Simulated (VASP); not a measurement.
# Sr2Li3Mo (P6/mmm) in VASP: notebook, part 2 of 2

VASP 6.6.1.

## Step 4: Relaxation of cell and atoms, PBE

This run uses another cell than the first one, of 19.27 Å³/atom.

INCAR reads:

```
PREC = Accurate
ENCUT = 600
EDIFF = 1E-6
ISMEAR = 0
SIGMA = 0.1
LREAL = False
LASPH = True
NELM = 60
ALGO = Normal
ISIF = 3
LWAVE = False
LCHARG = False
GGA = PE
IBRION = 2
NSW = 90
EDIFFG = -0.04
```

KPOINTS reads:

```
regular mesh
0
Gamma
  6 6 4
```

POSCAR reads:

```
Sr2Li3Mo
1.0
    5.4315105700      0.0000000000      0.0000000000
   -2.7157552900      4.7038261400      0.0000000000
    0.0000000000      0.0000000000      4.5260758800
Li Sr Mo
3 2 1
Direct
    0.5000000000      0.0000000000      0.5000000000
    0.0000000000      0.5000000000      0.5000000000
    0.5000000000      0.5000000000      0.5000000000
    0.3333333300      0.6666666700      0.0000000000
    0.6666666700      0.3333333300      0.0000000000
    0.0000000000      0.0000000000      0.0000000000
```

Potentials or basis: VASP PAW PBE potentials, release 64 (Li_sv, Sr_sv, Mo_sv).

Run with:

```sh
cat potpaw_PBE.64/Li_sv/POTCAR potpaw_PBE.64/Sr_sv/POTCAR potpaw_PBE.64/Mo_sv/POTCAR > POTCAR
mpirun -np 1 vasp_std > vasp.out
```

OUTCAR:

```text
PREC = Accurate
   ENCUT = 600
   EDIFF = 1E-6
   ISMEAR = 0
   LREAL = False
   LASPH = True
   NELM = 60
   ISIF = 3
   GGA = PE
   IBRION = 2
   NSW = 90
   EDIFFG = -0.04

 ion  position               nearest neighbor table
   1  0.500  0.000  0.500-   4 2.75   5 2.75   4 2.75   5 2.75
   2  0.000  0.500  0.500-   4 2.75   5 2.75   4 2.75   5 2.75
   3  0.500  0.500  0.500-   4 2.75   5 2.75   4 2.75   5 2.75
   4  0.333  0.667  0.000-   2 2.75   2 2.75   1 2.75   1 2.75   3 2.75   3 2.75   5 3.14   6 3.14
                             5 3.14   6 3.14   6 3.14   5 3.14
   5  0.667  0.333  0.000-   2 2.75   2 2.75   1 2.75   1 2.75   3 2.75   3 2.75   4 3.14   6 3.14
                             4 3.14   6 3.14   6 3.14   4 3.14
   6  0.000  0.000  0.000-   4 3.14   5 3.14   5 3.14   4 3.14   5 3.14   4 3.14

  LATTYP: Found a hexagonal cell.
 ALAT       =     5.4315105700
 C/A-ratio  =     0.8332996542

  Lattice vectors:

 A1 = (   5.4315105700,   0.0000000000,   0.0000000000)
 A2 = (  -2.7157552900,   4.7038261400,   0.0000000000)
 A3 = (   0.0000000000,   0.0000000000,   4.5260758800)

Analysis of symmetry for initial positions (statically):
=====================================================================
 Subroutine PRICEL returns:
 Original cell was already a primitive cell.

 Routine SETGRP: Setting up the symmetry group for a
 hexagonal supercell.

 Subroutine GETGRP returns: Found 24 space group operations
 (whereof 24 operations were pure point group operations)
 out of a pool of 24 trial point group operations.

The static configuration has the point symmetry D_6h.

Analysis of symmetry for dynamics (positions and initial velocities):
=====================================================================
 Subroutine PRICEL returns:
 Original cell was already a primitive cell.

 Routine SETGRP: Setting up the symmetry group for a
 hexagonal supercell.

 Subroutine GETGRP returns: Found 24 space group operations
 (whereof 24 operations were pure point group operations)
 out of a pool of 24 trial point group operations.

The dynamic configuration has the point symmetry D_6h.

 Subroutine INISYM returns: Found 24 space group operations
 (whereof 24 operations are pure point group operations),
 and found     1 'primitive' translations

----------------------------------------------------------------------------------------

                                     Primitive cell

  volume of cell :     115.6362

  direct lattice vectors                    reciprocal lattice vectors
     5.431510570  0.000000000  0.000000000     0.184110845  0.106296446  0.000000000
    -2.715755290  4.703826140  0.000000000     0.000000000  0.212592891  0.000000000
     0.000000000  0.000000000  4.526075880     0.000000000  0.000000000  0.220941943

  length of vectors
     5.431510570  5.431510577  4.526075880     0.212592892  0.212592891  0.220941943

  position of ions in fractional coordinates (direct lattice)
     0.500000000  0.000000000  0.500000000
     0.000000000  0.500000000  0.500000000
     0.500000000  0.500000000  0.500000000
     0.333333330  0.666666670  0.000000000
     0.666666670  0.333333330  0.000000000
     0.000000000  0.000000000  0.000000000

[... 38 lines left out ...]
  0.166667 -0.000000  0.000000      6.000000
  0.333333 -0.000000  0.000000      6.000000
  0.500000  0.000000  0.000000      3.000000
  0.166667  0.166667  0.000000      6.000000
  0.333333  0.166667  0.000000     12.000000
[... 13 lines left out ...]
  0.333333  0.166667  0.500000     12.000000
  0.333333  0.333333  0.500000      2.000000
   k-points           NKPTS =     21   k-points in BZ     NKDIM =     21   number of bands    NBANDS=     25
   number of dos      NEDOS =    301   number of ions     NIONS =      6
   total plane-waves  NPLWV =  82944
   dimension x,y,z NGX =    48 NGY =   48 NGZ =   36
   dimension x,y,z NGXF=    96 NGYF=   96 NGZF=   72
   ions per type =               3   2   1
   NGX,Y,Z   is equivalent  to a cutoff of  14.69, 14.69, 13.22 a.u.
   NGXF,Y,Z  is equivalent  to a cutoff of  29.38, 29.38, 26.45 a.u.
 SYSTEM =  unknown system
   PREC   = accura    normal or accurate (medium, high low for compatibility)
   ISTART =      0    job   : 0-new  1-cont  2-samecut
   ICHARG =      2    charge: 1-file 2-atom 10-const
   ISPIN  =      1    spin polarized calculation?
   LNONCOLLINEAR =      F non collinear calculations
   LSORBIT =      F    spin-orbit coupling
   LASPH  =      T    aspherical Exc in radial PAW
   ENCUT  =  600.0 eV  44.10 Ry    6.64 a.u.  10.85 10.85  9.04*2*pi/ulx,y,z
   NELM   =     60;   NELMIN=  2; NELMDL= -5     # of ELM steps
   EDIFF  = 0.1E-05   stopping-criterion for ELM
   LREAL  =      F    real-space projection
   EDIFFG = -.4E-01   stopping-criterion for IOM
   NSW    =     90    number of steps for IOM
   IBRION =      2    ionic relax: 0-MD 1-quasi-New 2-CG
   NFREE  =      1    steps in history (QN), initial steepest desc. (CG)
   ISIF   =      3    stress and relaxation
   ISYM   =      2    0-nonsym 1-usesym 2-fastsym
   POTIM  = 0.5000    time-step for ionic-motion
   TEBEG  =    0.0;   TEEND  =   0.0 temperature during run
   PSTRESS=    0.0 pullay stress
   NELECT =      43.0000    total number of electrons
   NUPDOWN=      -1.0000    fix difference up-down
   EMIN   =  10.00;   EMAX   =-10.00  energy-range for DOS
   EFERMI =   0.00;   METHOD = LEGACY
   ISMEAR =     0;   SIGMA  =   0.10  broadening in eV -4-tet -1-fermi 0-gaus
   EFERMI_NEDOS =   21; number of points for ismear=-14 and -15
   IALGO  =     38    algorithm
   IMIX   =      4    mixing-type and parameters
     AMIX     =   0.40;   BMIX     =  1.00
     AMIX_MAG =   1.60;   BMIX_MAG =  1.00
  volume/ion in A,a.u.               =      19.27       130.06
  Fermi-wavevector in a.u.,A,eV,Ry     =   1.177244  2.224668 18.856354  1.385903
  Thomas-Fermi vector in A             =   2.313594
   LORBIT       =      0    0 simple, 1 ext, 2 COOP (PROOUT), +10 PAW based schemes
   GGA     = PE    functional components
   LHFCALC =     F    Hartree Fock is set to
   AEXX    =    0.0000 exact exchange contribution
   IVDW    =     0    specifies the selected vdW correction
   LEPSILON=     F    determine dielectric tensor
   LRPA    =     F    only Hartree local field effects (RPA)
 conjugate gradient relaxation of ions
 non-spin polarized calculation
 Gauss-broadening in eV      SIGMA  =   0.10
  energy-cutoff  :      600.00
  volume of cell :      115.64
 maximum number of plane-waves:      3888
 NGX is ok and might be reduce to    48

--------------------------------------- Ionic step        1  -------------------------------------------

 number of electron      43.0000021 magnetization

 Free energy of the ion-electron system (eV)
  ---------------------------------------------------
  ext. energy  EPLUGINS =         0.00000000
  ---------------------------------------------------
  free energy    TOTEN  =       -12.21755954 eV

  energy without entropy =      -12.19003096  energy(sigma->0) =      -12.20379525

------------------------ aborting loop because EDIFF is reached ----------------------------------------

  FORCE on cell =-STRESS in cart. coord.  units (eV):
  Direction    XX          YY          ZZ          XY          YZ          ZX
  --------------------------------------------------------------------------------------
  -------------------------------------------------------------------------------------
  Total        6.4321486      6.4321487     12.4836973     -0.0000000     -0.0000000      0.0000000
  in kB       89.1195396     89.1195398    172.9657406     -0.0000001     -0.0000000      0.0000000
  external PRESSURE =     117.0682733 kB  Pullay stress =       0.0000000 kB
[... 27 lines left out ...]
--------------------------------------- Ionic step        2  -------------------------------------------

 number of electron      43.0000010 magnetization

 E-fermi :   2.9385     XC(G=0):  -8.8053

 val. band max:        2.9295364229   @ k =   0.5000   0.0000   0.0000
 cond. band min:       2.9502925622   @ k =   0.1667  -0.0000   0.5000
 fundamental gap:      0.0207561393
 Fermi energy:         2.9384762156

 k-point     1 :       0.0000    0.0000    0.0000
  band No.  band energies     occupation
      1     -57.3613      2.00000
      2     -43.6430      2.00000
      3     -43.6226      2.00000
      4     -43.6226      2.00000
      5     -32.3367      2.00000
      6     -32.1665      2.00000
[... 776 lines left out ...]
--------------------------------------- Ionic step        7  -------------------------------------------

 number of electron      42.9999986 magnetization

 Free energy of the ion-electron system (eV)
  ---------------------------------------------------
  ext. energy  EPLUGINS =         0.00000000
  ---------------------------------------------------
  free energy    TOTEN  =       -14.11453366 eV

  energy without entropy =      -14.07427100  energy(sigma->0) =      -14.09440233

 E-fermi :   2.0536     XC(G=0):  -8.1620

 val. band max:        2.0471505842   @ k =   0.1667  -0.0000   0.0000
 cond. band min:       2.0619867190   @ k =   0.1667  -0.0000   0.2500
 fundamental gap:      0.0148361348
 Fermi energy:         2.0536374402

 k-point     1 :       0.0000    0.0000    0.0000
  band No.  band energies     occupation
      1     -58.2832      2.00000
      2     -44.7092      2.00000
      3     -44.6931      2.00000
      4     -44.6931      2.00000
      5     -33.3055      2.00000
      6     -33.1673      2.00000
[... 610 lines left out ...]
  FREE ENERGIE OF THE ION-ELECTRON SYSTEM (eV)
  ---------------------------------------------------
  free  energy   TOTEN  =       -14.1145336649 eV

  energy  without entropy=      -14.0742709963  energy(sigma->0) =      -14.09440233

 reached required accuracy - stopping structural energy minimisation
```

OSZICAR:

```text
N       E                     dE             d eps       ncg     rms          rms(c)
DAV:   1     0.393219707466E+03    0.39322E+03   -0.22622E+04  1050   0.189E+03
DAV:   2     0.226157888986E+02   -0.37060E+03   -0.36645E+03  1146   0.487E+02
DAV:   3    -0.108349305620E+02   -0.33451E+02   -0.32938E+02  1865   0.966E+01
[... 96 lines left out ...]
DAV:   6    -0.141143821334E+02   -0.39529E-03   -0.15849E-03  1794   0.160E-01    0.952E-02
DAV:   7    -0.141145273589E+02   -0.14523E-03   -0.74060E-04  1627   0.853E-02    0.639E-02
DAV:   8    -0.141145363035E+02   -0.89446E-05   -0.13739E-04  1646   0.469E-02    0.188E-02
DAV:   9    -0.141145337799E+02    0.25236E-05   -0.92652E-06  1247   0.136E-02    0.943E-03
DAV:  10    -0.141145336649E+02    0.11507E-06   -0.42020E-07   540   0.437E-03
   7 F= -.14114534E+02 E0= -.14094402E+02  d E =-.207485E-02
```

CONTCAR:

```text
Sr2Li3Mo
   1.00000000000000
     5.8161333163324498   -0.0000000003414749   -0.0000000000000000
    -2.9080666638160171    5.0369192103997840    0.0000000000000000
     0.0000000000000000    0.0000000000000000    5.7239053030177045
  Li              Sr              Mo
     3     2     1
Direct
     0.5000000000000000    0.0000000000000000    0.5000000000000000
     0.0000000000000000    0.5000000000000000    0.5000000000000000
     0.5000000000000000    0.5000000000000000    0.5000000000000000
     0.3333333300000021    0.6666666699999979    0.0000000000000000
     0.6666666699999979    0.3333333300000021    0.0000000000000000
     0.0000000000000000    0.0000000000000000    0.0000000000000000

  0.00000000E+00  0.00000000E+00  0.00000000E+00
  0.00000000E+00  0.00000000E+00  0.00000000E+00
  0.00000000E+00  0.00000000E+00  0.00000000E+00
  0.00000000E+00  0.00000000E+00  0.00000000E+00
  0.00000000E+00  0.00000000E+00  0.00000000E+00
  0.00000000E+00  0.00000000E+00  0.00000000E+00
```

Run time: 9.1 min. Hardware: 1 thread of Intel Xeon 8481C, shared host; peak memory 0.34 GiB.

Results:

```yaml
Free_energy: -14.1145 eV
Relaxed_volume: 27.95 Å³/atom
Relaxed_cell: a = 5.816 Å, b = 5.816 Å, c = 5.724 Å, α = 90.00°, β = 90.00°, γ = 120.00°
Space_group_after_relaxing_to_0.1_Å: P6/mmm (No. 191)
Energy_gained_by_relaxing: 316.2 meV/atom
Ionic_steps: 7
Pressure_after_relaxing: -0.1 GPa
Band_gap_on_the_k_mesh: zero (an odd number of electrons rules out a gap without spin polarisation)
```

The path:
```
step  energy change (eV)  largest force (eV/Å)  pressure (GPa)  volume (Å³)
   1              0.0000                0.0000           11.71       115.64
   2             -1.3386                0.0000            4.07       140.74
   3             -1.7626                0.0000           -0.03       166.47
   4             -1.7716                0.0000           -0.61       171.59
   5             -1.8710                0.0000           -0.44       170.49
   6             -1.8949                0.0000           -0.30       169.49
   7             -1.8970                0.0000           -0.07       167.68
```

Final structure:
```
CELL_PARAMETERS angstrom
5.81613 0.00000 0.00000
-2.90807 5.03692 0.00000
0.00000 0.00000 5.72391
ATOMIC_POSITIONS crystal
Li 0.50000 0.00000 0.50000
Li 0.00000 0.50000 0.50000
Li 0.50000 0.50000 0.50000
Sr 0.33333 0.66667 0.00000
Sr 0.66667 0.33333 0.00000
Mo 0.00000 0.00000 0.00000
```

Caveat: the cutoff is under 1.25 times the usual one of these potentials, so pressure, stress and relaxed cells hold a basis-set (Pulay) error; the volume moved by over 15 % at a fixed basis, so the end points are rough.

## Step 5: Overview

```tsv
task	spin	cell	k mesh	cutoff (eV)	gap on the mesh (eV)
single point	off	a = 5.814, b = 5.814, c = 5.849 Å, angles 90.0, 90.0, 120.0°, 6 atoms	6 × 6 × 4	520	none
single point	collinear	a = 5.814, b = 5.814, c = 5.849 Å, angles 90.0, 90.0, 120.0°, 6 atoms	3 × 3 × 4	520	none
relaxation of cell and atoms	off	relaxed from a = 5.432, b = 5.432, c = 4.526 Å, angles 90.0, 90.0, 120.0°, 6 atoms	6 × 6 × 4	600	none
```

Alike in all rows: level PBE; potentials or basis VASP PAW PBE potentials, release 64 (Li_sv, Sr_sv, Mo_sv); smearing gaussian 0.1 eV.

Caveats: some runs use coarse meshes; the cutoff is under 1.25 times the usual one of these potentials, so pressure, stress and relaxed cells hold a basis-set (Pulay) error; the volume moved by over 15 % at a fixed basis, so the end points are rough (at least some runs).

Total energies depend on the potentials used, so only differences within one code and one set of settings carry meaning.

The gap in the log of VASP goes by the Fermi energy; the results here count the filled bands.